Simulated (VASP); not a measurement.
# Sc8H4Pt8C in VASP: a series of runs

The runs below take Sc8H4Pt8C through single point, with PBE+D3(BJ).

Everything below comes from runs of VASP 6.6.1. Logs are shortened: lines on timing, memory, paths and dates and some standing lists are left out, and cuts for length are marked.

**1. The cell of the first run**

The cell holds a slab with vacuum, 21 atoms: a = 6.540 Å, b = 6.540 Å, c = 17.905 Å, α = 90.00°, β = 90.00°, γ = 90.00°.

**2. Single point, PBE+D3(BJ)**

INCAR

```
PREC     = Accurate       # precision mode
ENCUT    = 520            # plane-wave cutoff, eV
EDIFF    = 1E-6           # SCF threshold, eV
ISMEAR   = -1             # smearing method
SIGMA    = 0.1            # smearing width, eV
LREAL    = Auto         
LASPH    = T              # aspherical terms in the spheres
NELM     = 80             # most SCF steps
ALGO     = Normal         # electronic algorithm
ISIF     = 2              # what is computed and relaxed
LWAVE    = F              # write WAVECAR
LCHARG   = F              # write CHGCAR
GGA      = PE             # functional
IVDW     = 12             # dispersion correction
NBANDS   = 104            # bands
```

KPOINTS

```
regular mesh
0
Gamma
  3 3 1
```

POSCAR

```
Sc8H4Pt8C
1.0
    6.5400000000      0.0000000000      0.0000000000
    0.0000000000      6.5400000000      0.0000000000
    0.0000000000      0.0000000000     17.9050000000
Sc Pt C H
8 8 1 4
Direct
    0.2375382263      0.2485474006      0.1279642558
    0.2794189602      0.2268195719      0.3161407428
    0.2102599388      0.7088073394      0.1326500977
    0.2453516820      0.7315443425      0.3183300754
    0.7497706422      0.2332262997      0.1512705948
    0.7801834862      0.2707033639      0.3318626082
    0.7043577982      0.7492966361      0.1299916225
    0.7278287462      0.7783333333      0.3164088244
    0.0000000000      0.0000000000      0.0558503211
   -0.0160550459      0.0006727829      0.2482881877
    0.0000000000      0.5000000000      0.0558503211
   -0.0721712538      0.5035321101      0.2424183189
    0.5000000000      0.0000000000      0.0558503211
    0.4901376147     -0.0105963303      0.2376877967
    0.5000000000      0.5000000000      0.0558503211
    0.5164067278      0.4741896024      0.2462496509
    0.2370795107      0.0255198777      0.4975258308
    0.1219571865      0.0413761468      0.5496565205
    0.1829204893     -0.0506269113      0.4489248813
    0.2615596330      0.1971253823      0.4808265848
    0.3781957187     -0.0712844037      0.5243451550
```

Potentials or basis: VASP PAW PBE potentials, release 64 (Sc_sv, Pt, C, H).

Command:

```sh
> cat potpaw_PBE.64/Sc_sv/POTCAR potpaw_PBE.64/Pt/POTCAR potpaw_PBE.64/C/POTCAR potpaw_PBE.64/H/POTCAR > POTCAR
> mpirun -np 1 vasp_std > vasp.out
```

OUTCAR:

```text
PREC = Accurate
   ENCUT = 520
   EDIFF = 1E-6
   ISMEAR = -1
   LREAL = Auto
   LASPH = T
   NELM = 80
   ISIF = 2
   GGA = PE
   IVDW = 12
 IVDW          = 12

 ion  position               nearest neighbor table
   1  0.238  0.249  0.128-   9 2.59  11 2.60  13 2.69  15 2.71   3 3.02  14 3.08  16 3.16  10 3.17
                             5 3.22  12 3.33   5 3.38   2 3.38
   2  0.279  0.227  0.316-  14 2.51  16 2.57  10 2.72  12 3.21   4 3.25   6 3.29   6 3.30   4 3.31
                             1 3.38
   3  0.210  0.709  0.133-  11 2.38  15 2.71   9 2.72  12 3.01   1 3.02  13 3.02  10 3.18  14 3.20
                            16 3.24   7 3.24   7 3.32   4 3.34
   4  0.245  0.732  0.318-  14 2.74  10 2.76  16 2.76  12 2.90   8 3.17   2 3.25   2 3.31   3 3.34
                             8 3.40
   5  0.750  0.233  0.151-  12 2.67  10 2.77  16 2.78  14 2.80  13 2.81   9 2.81  15 2.94  11 2.94
                             7 3.20   1 3.22   6 3.25   1 3.38   7 3.41
   6  0.780  0.271  0.332-  12 2.41  16 2.66  10 2.67  14 3.13   5 3.25   8 3.25   2 3.29   2 3.30
                             8 3.35
   7  0.704  0.749  0.130-  15 2.49  13 2.50  14 2.85  11 2.86   9 2.86  12 2.96  16 3.01   5 3.20
                             3 3.24  10 3.25   3 3.32   8 3.35   5 3.41
   8  0.728  0.778  0.316-  14 2.51  10 2.53  12 2.59  16 2.73   4 3.17   6 3.25   7 3.35   6 3.35
                             4 3.40
   9  0.000  0.000  0.056-   1 2.59   3 2.72   5 2.81   7 2.86  11 3.27  13 3.27  11 3.27  13 3.27
                            10 3.45
  10  0.984  0.001  0.248-   8 2.53   6 2.67   2 2.72   4 2.76   5 2.77   1 3.17   3 3.18  14 3.24
                             7 3.25  12 3.27  12 3.31  14 3.32   9 3.45
  11  0.000  0.500  0.056-   3 2.38   1 2.60   7 2.86   5 2.94   9 3.27  15 3.27   9 3.27  15 3.27
                            12 3.37
  12  0.928  0.504  0.242-   6 2.41   8 2.59   5 2.67  16 2.70   4 2.90   7 2.96   3 3.01   2 3.21
                            10 3.27  10 3.31   1 3.33  11 3.37
  13  0.500  0.000  0.056-   7 2.50   1 2.69   5 2.81   3 3.02  14 3.26   9 3.27  15 3.27  15 3.27
                             9 3.27
  14  0.490  0.989  0.238-   2 2.51   8 2.51   4 2.74   5 2.80   7 2.85   1 3.08   6 3.13  16 3.18
                             3 3.20  10 3.24  13 3.26  10 3.32  16 3.38
  15  0.500  0.500  0.056-   7 2.49   1 2.71   3 2.71   5 2.94  11 3.27  13 3.27  13 3.27  11 3.27
                            16 3.41
  16  0.516  0.474  0.246-   2 2.57   6 2.66  12 2.70   8 2.73   4 2.76   5 2.78   7 3.01   1 3.16
                            14 3.18   3 3.24  14 3.38  15 3.41
  17  0.237  0.026  0.498-  19 1.06  20 1.17  18 1.20  21 1.22
  18  0.122  0.041  0.550-  17 1.20
  19  0.183  0.949  0.449-  17 1.06
  20  0.262  0.197  0.481-  17 1.17
  21  0.378  0.929  0.524-  17 1.22

  LATTYP: Found a simple tetragonal cell.
 ALAT       =     6.5400000000
 C/A-ratio  =     2.7377675841

  Lattice vectors:

 A1 = (   6.5400000000,   0.0000000000,   0.0000000000)
 A2 = (   0.0000000000,   6.5400000000,   0.0000000000)
 A3 = (   0.0000000000,   0.0000000000,  17.9050000000)

Analysis of symmetry for initial positions (statically):
=====================================================================
 Subroutine PRICEL returns:
 Original cell was already a primitive cell.

 Routine SETGRP: Setting up the symmetry group for a
 simple tetragonal supercell.

 Subroutine GETGRP returns: Found  1 space group operations
 (whereof  1 operations were pure point group operations)
 out of a pool of 16 trial point group operations.

The static configuration has the point symmetry C_1 .

Analysis of symmetry for dynamics (positions and initial velocities):
=====================================================================
 Subroutine PRICEL returns:
 Original cell was already a primitive cell.

 Routine SETGRP: Setting up the symmetry group for a
 simple tetragonal supercell.

 Subroutine GETGRP returns: Found  1 space group operations
 (whereof  1 operations were pure point group operations)
 out of a pool of 16 trial point group operations.

The dynamic configuration has the point symmetry C_1 .

 Subroutine INISYM returns: Found  1 space group operations
 (whereof  1 operations are pure point group operations),
 and found     1 'primitive' translations

----------------------------------------------------------------------------------------

                                     Primitive cell

  volume of cell :     765.8255
[... 57 lines left out ...]

 KPOINTS: regular mesh

Automatic generation of k-mesh.
 Grid dimensions read from file:
 generate k-points for:    3    3    1

 Generating k-lattice:

  Cartesian coordinates                     Fractional coordinates (reciprocal lattice)
     0.050968400  0.000000000  0.000000000     0.333333333  0.000000000  0.000000000
     0.000000000  0.050968400  0.000000000     0.000000000  0.333333333  0.000000000
     0.000000000  0.000000000  0.055850321     0.000000000  0.000000000  1.000000000

  Length of vectors
     0.050968400  0.050968400  0.055850321

  Shift w.r.t. Gamma in fractional coordinates (k-lattice)
     0.000000000  0.000000000  0.000000000

 Subroutine IBZKPT returns following result:
 ===========================================

 Found      5 irreducible k-points:

 Following reciprocal coordinates:
            Coordinates               Weight
  0.000000  0.000000  0.000000      1.000000
  0.333333  0.000000  0.000000      2.000000
  0.000000  0.333333  0.000000      2.000000
  0.333333  0.333333  0.000000      2.000000
 -0.333333  0.333333  0.000000      2.000000
   k-points           NKPTS =      5   k-points in BZ     NKDIM =      5   number of bands    NBANDS=    104
   number of dos      NEDOS =    301   number of ions     NIONS =     21
   total plane-waves  NPLWV = 350000
   dimension x,y,z NGX =    50 NGY =   50 NGZ =  140
   dimension x,y,z NGXF=   100 NGYF=  100 NGZF=  280
   ions per type =               8   8   1   4
   NGX,Y,Z   is equivalent  to a cutoff of  12.71, 12.71, 13.00 a.u.
   NGXF,Y,Z  is equivalent  to a cutoff of  25.42, 25.42, 26.00 a.u.
 SYSTEM =  unknown system
   PREC   = accura    normal or accurate (medium, high low for compatibility)
   ISTART =      0    job   : 0-new  1-cont  2-samecut
   ICHARG =      2    charge: 1-file 2-atom 10-const
   ISPIN  =      1    spin polarized calculation?
   LNONCOLLINEAR =      F non collinear calculations
   LSORBIT =      F    spin-orbit coupling
   LASPH  =      T    aspherical Exc in radial PAW
   ENCUT  =  520.0 eV  38.22 Ry    6.18 a.u.  12.16 12.16 33.29*2*pi/ulx,y,z
   NELM   =     80;   NELMIN=  2; NELMDL= -5     # of ELM steps
   EDIFF  = 0.1E-05   stopping-criterion for ELM
   LREAL  =      T    real-space projection
   EDIFFG = 0.1E-04   stopping-criterion for IOM
   NSW    =      0    number of steps for IOM
   IBRION =     -1    ionic relax: 0-MD 1-quasi-New 2-CG
   NFREE  =      0    steps in history (QN), initial steepest desc. (CG)
   ISIF   =      2    stress and relaxation
   ISYM   =      2    0-nonsym 1-usesym 2-fastsym
   POTIM  = 0.5000    time-step for ionic-motion
   TEBEG  =    0.0;   TEEND  =   0.0 temperature during run
   PSTRESS=    0.0 pullay stress
   NELECT =     176.0000    total number of electrons
   NUPDOWN=      -1.0000    fix difference up-down
   EMIN   =  10.00;   EMAX   =-10.00  energy-range for DOS
   EFERMI =   0.00;   METHOD = LEGACY
   ISMEAR =    -1;   SIGMA  =   0.10  broadening in eV -4-tet -1-fermi 0-gaus
   EFERMI_NEDOS =   21; number of points for ismear=-14 and -15
   IALGO  =     38    algorithm
   IMIX   =      4    mixing-type and parameters
     AMIX     =   0.40;   BMIX     =  1.00
     AMIX_MAG =   1.60;   BMIX_MAG =  1.00
  volume/ion in A,a.u.               =      36.47       246.10
  Fermi-wavevector in a.u.,A,eV,Ry     =   1.002773  1.894965 13.681377  1.005553
  Thomas-Fermi vector in A             =   2.135281
   LORBIT       =      0    0 simple, 1 ext, 2 COOP (PROOUT), +10 PAW based schemes
   GGA     = PE    functional components
   LHFCALC =     F    Hartree Fock is set to
   AEXX    =    0.0000 exact exchange contribution
   IVDW    =    12    specifies the selected vdW correction
   LEPSILON=     F    determine dielectric tensor
   LRPA    =     F    only Hartree local field effects (RPA)
 non-spin polarized calculation
  energy-cutoff  :      520.00
  volume of cell :      765.83
 maximum number of plane-waves:     20651
 NGX is ok and might be reduce to    50

 number of electron     176.0000000 magnetization

 Free energy of the ion-electron system (eV)
  ---------------------------------------------------
  ext. energy  EPLUGINS =         0.00000000
  ---------------------------------------------------
  free energy    TOTEN  =      -130.39886240 eV

  energy without entropy =     -129.96162188  energy(sigma->0) =     -130.18024214

 E-fermi :   0.7482     XC(G=0):  -5.9308

 val. band max:        0.7091238554   @ k =  -0.3333   0.3333   0.0000
 cond. band min:       0.7569635880   @ k =   0.3333   0.0000   0.0000
 fundamental gap:      0.0478397325
 Fermi energy:         0.7481813626

 k-point     1 :       0.0000    0.0000    0.0000
  band No.  band energies     occupation
      1     -49.5428      2.00000
      2     -49.4015      2.00000
      3     -49.2859      2.00000
      4     -49.0804      2.00000
      5     -48.8514      2.00000
      6     -48.7979      2.00000
[... 504 lines left out ...]
     99       1.9854      0.00001
    100       2.0614      0.00000
 [bands above 100 left out]

------------------------ aborting loop because EDIFF is reached ----------------------------------------

 Edisp (eV)   -6.40391

 E8    (eV) :    -3.1065

  FORCE on cell =-STRESS in cart. coord.  units (eV):
  Direction    XX          YY          ZZ          XY          YZ          ZX
  --------------------------------------------------------------------------------------
  -------------------------------------------------------------------------------------
  Total      -0.66253    -1.93886    -0.74750     3.10599     2.08739     0.55445
  in kB      -1.38608    -4.05627    -1.56383     6.49802     4.36702     1.15995
  external pressure =       -2.34 kB  Pullay stress =        0.00 kB

 VOLUME and BASIS-vectors are now :
 -----------------------------------------------------------------------------
  energy-cutoff  :      520.00
  volume of cell :      765.83
      direct lattice vectors                 reciprocal lattice vectors
     6.540000000  0.000000000  0.000000000     0.152905199  0.000000000  0.000000000
     0.000000000  6.540000000  0.000000000     0.000000000  0.152905199  0.000000000
     0.000000000  0.000000000 17.905000000     0.000000000  0.000000000  0.055850321

 POSITION                                       TOTAL-FORCE (eV/Angst)
 -----------------------------------------------------------------------------------
      1.55350      1.62550      2.29120         0.458135     -0.746323      0.605644
      1.82740      1.48340      5.66050        -0.999664      0.649256      0.503185
      1.37510      4.63560      2.37510         1.069830      1.983234      0.733792
      1.60460      4.78430      5.69970        -0.464659     -0.529042     -0.588268
      4.90350      1.52530      2.70850        -0.215322      0.203512     -1.993449
      5.10240      1.77040      5.94200        -0.480061     -0.928990      0.861229
[... 13 lines left out ...]
      1.71060      1.28920      8.60920         0.487909     -1.746117      0.538261
      2.47340      6.07380      9.38840        -1.690093      1.899155     -1.392425
 -----------------------------------------------------------------------------------
    total drift:                               -0.003522     -0.013210     -0.004231

  FREE ENERGIE OF THE ION-ELECTRON SYSTEM (eV)
  ---------------------------------------------------
  free  energy   TOTEN  =      -136.8027710534 eV

  energy  without entropy=     -136.3655305321  energy(sigma->0) =     -136.58415079
```

Wall time 11 min (1 thread of Intel Xeon 6975P-C (Granite Rapids), shared host); peak memory 0.85 GiB.

Results:

* Free energy: -136.8028 eV
* Largest force: 4.179 eV/Å
* Band gap on the k mesh: zero (bands 88 and 89 overlap by 0.12 eV)
* Dispersion energy per atom: -0.305 eV

Forces on the atoms (eV/Å):
```
Sc   0.458 -0.746  0.606
Sc  -1.000  0.649  0.503
Sc   1.070  1.983  0.734
Sc  -0.465 -0.529 -0.588
Sc  -0.215  0.204 -1.993
Sc  -0.480 -0.929  0.861
Sc   1.309 -0.295  0.544
Sc   0.060 -0.469  1.175
Pt  -0.371 -0.201  0.489
Pt   0.933  0.073 -0.219
Pt  -1.297 -0.795 -0.515
Pt   2.530  0.934 -0.823
Pt  -0.434  0.446  0.227
Pt  -0.515 -0.190 -0.908
Pt  -0.229 -0.709  0.010
Pt  -1.323  0.505 -0.216
C    1.043  1.238  3.853
H    1.040 -0.553 -2.248
H   -0.912 -0.768 -0.637
H    0.488 -1.746  0.538
H   -1.690  1.899 -1.392
```

Levels at points of the mesh, in eV from the Fermi level:
| k point | band 85 | band 86 | band 87 | band 88 | band 89 | band 90 | band 91 | band 92 |
| --- | --- | --- | --- | --- | --- | --- | --- | --- |
| (0.00, 0.00, 0.00) | -0.72 | -0.63 | -0.29 | -0.19 | -0.09 | 0.06 | 0.10 | 0.15 |

Caveat: the atoms stand as in a frame of molecular dynamics; there is no dipole correction, which matters where the two faces differ; spin-orbit coupling is left out, which moves the levels of the heavy elements.

**3. Single point, PBE+D3(BJ)**

INCAR

```
  ALGO = Normal
  EDIFF = 1E-6
  ENCUT = 520
  GGA = PE
  ISIF = 2
  ISMEAR = -1
  IVDW = 12
  LASPH = T
  LCHARG = F
  LREAL = Auto
  LWAVE = F
  NBANDS = 104
  NELM = 80
  PREC = Accurate
  SIGMA = 0.1
```

KPOINTS

```
k-points
0
Gamma
  3 3 1
```

POSCAR

```
Sc8H4Pt8C
1.0
    6.5400000000      0.0000000000      0.0000000000
    0.0000000000      6.5400000000      0.0000000000
    0.0000000000      0.0000000000     17.9050000000
Sc Pt C H
8 8 1 4
Direct
    0.2509021407      0.2439908257      0.1475733035
    0.2225535168      0.2134556575      0.3383133203
    0.2594954128      0.7789755352      0.1366043005
    0.1883333333      0.6924617737      0.3098464116
    0.7523241590      0.2370183486      0.1213515778
    0.7106574924      0.2319571865      0.3429153868
    0.7722018349      0.7400152905      0.1445797263
    0.7050000000      0.7297247706      0.3431778833
    0.0000000000      0.0000000000      0.0558503211
   -0.0329816514      0.0197094801      0.2748282603
    0.0000000000      0.5000000000      0.0558503211
   -0.0300152905      0.4721712538      0.2394750070
    0.5000000000      0.0000000000      0.0558503211
    0.4592507645     -0.0435321101      0.2402401564
    0.5000000000      0.5000000000      0.0558503211
    0.5006116208      0.4702293578      0.2436135158
    0.1725688073     -0.0333639144      0.5393633063
    0.2397247706     -0.1985321101      0.5511253840
    0.3066972477      0.0720795107      0.5349120357
    0.0678287462     -0.0187920489      0.4984306060
    0.0701223242     -0.0005504587      0.5875733035
```

Potentials or basis: VASP PAW PBE potentials, release 64 (Sc_sv, Pt, C, H).

Command:

```sh
> cat potpaw_PBE.64/Sc_sv/POTCAR potpaw_PBE.64/Pt/POTCAR potpaw_PBE.64/C/POTCAR potpaw_PBE.64/H/POTCAR > POTCAR
> mpirun -np 1 vasp_std > vasp.out
```

Wall time 11 min (1 thread of Intel Xeon 6975P-C (Granite Rapids), shared host); peak memory 0.86 GiB.

The run converged. Its results:

```yaml
Free_energy: -136.7352 eV
Largest_force: 5.143 eV/Å
Band_gap_on_the_k_mesh: zero (bands 88 and 89 overlap by 0.06 eV)
Dispersion_energy_per_atom: -0.295 eV
```

Forces on the atoms (eV/Å):
```
Sc  -0.229  0.549 -0.703
Sc   1.278  0.600 -0.117
Sc  -0.480 -1.826 -0.620
Sc   1.389  1.061  0.854
Sc  -0.186  0.421  1.375
Sc  -0.319  0.635 -0.671
Sc  -0.785  0.259 -0.445
Sc  -0.087  0.107 -1.280
Pt   0.425 -0.368  0.179
Pt  -0.972 -1.321 -1.129
Pt   0.343  0.127  0.596
Pt  -1.009 -1.031 -0.339
Pt  -0.094 -0.207  0.061
Pt   0.705  0.671  1.088
Pt  -0.218  0.217  0.874
Pt   0.248  0.080  0.336
C    2.853 -1.696  3.929
H   -1.038  1.877 -0.863
H   -0.786 -0.222  0.089
H   -1.863 -0.148 -3.437
H    0.826  0.216  0.223
```

Levels at points of the mesh, in eV from the Fermi level:
```
           k point  band 85  band 86  band 87  band 88  band 89  band 90  band 91  band 92  band 93  band 94
(0.00, 0.00, 0.00)    -0.46    -0.43    -0.25    -0.06    -0.03     0.09     0.09     0.16     0.32     0.38
```

Caveat: the atoms stand as in a frame of molecular dynamics; there is no dipole correction, which matters where the two faces differ; spin-orbit coupling is left out, which moves the levels of the heavy elements.

The gap in the log of VASP goes by the Fermi energy; the results here count the filled bands.